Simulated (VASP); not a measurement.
Wanted: the native input for a VASP 6.6.1 run.

```yaml
Task: single point
Functional: PBEsol
Potentials_or_basis: VASP PAW PBE potentials, release 64 (Sn_d, O)
Cutoff: 600 eV
k_mesh: 4 × 2 × 3
Occupations: gaussian, width 0.01 eV
Spin: no spin polarisation
Dipole_correction: no
Further_INCAR_settings: ALGO = Normal; EDIFF = 1e-06; NBANDS = 28
```

The structure of SnO lies in POSCAR:

```
SnO
1.0
    3.3550050000      0.0000000000      0.0000000000
    0.0000000000      5.6741040000      0.0000000000
    0.0000000000      0.0000000000      4.2219700000
Sn O
2 2
Direct
    0.0015643595      0.2335906129      0.5138586688
    0.4986733299      0.7667107006      0.0122795225
    0.0002671745      0.8876962525      0.7321841782
    0.4979692195      0.1100680495      0.2426413225
```

One way to write it, as run:

INCAR

```
  PREC = Accurate
  ENCUT = 600
  EDIFF = 1E-6
  ISMEAR = 0
  SIGMA = 0.01
  LREAL = F
  LASPH = T
  NELM = 120
  ALGO = Normal
  ISIF = 2
  LWAVE = F
  LCHARG = T
  GGA = PS
  LELF = T
  LVHAR = T
  NBANDS = 28
  GGA_COMPAT = F
```

KPOINTS

```
regular mesh
0
Gamma
  4 2 3
```

Potentials or basis: VASP PAW PBE potentials, release 64 (Sn_d, O).

The run is started by

```console
$ cat potpaw_PBE.64/Sn_d/POTCAR potpaw_PBE.64/O/POTCAR > POTCAR
$ mpirun -np 1 vasp_std > vasp.out
```

It gave:

```
Pressure               : -3.5 GPa
Largest force          : 0.467 eV/Å
Band gap on the k mesh : 1.60 eV (least direct gap 2.55 eV)
```

Caveat: the k points lie up to 0.55 Å⁻¹ apart; the PAW data sets were made with another functional, which shifts forces and pressure a little; spin-orbit coupling is left out, which moves the levels of the heavy elements.

It took 51 s on 1 thread of Intel Xeon 8481C, on a shared host, peak memory 0.22 GiB.
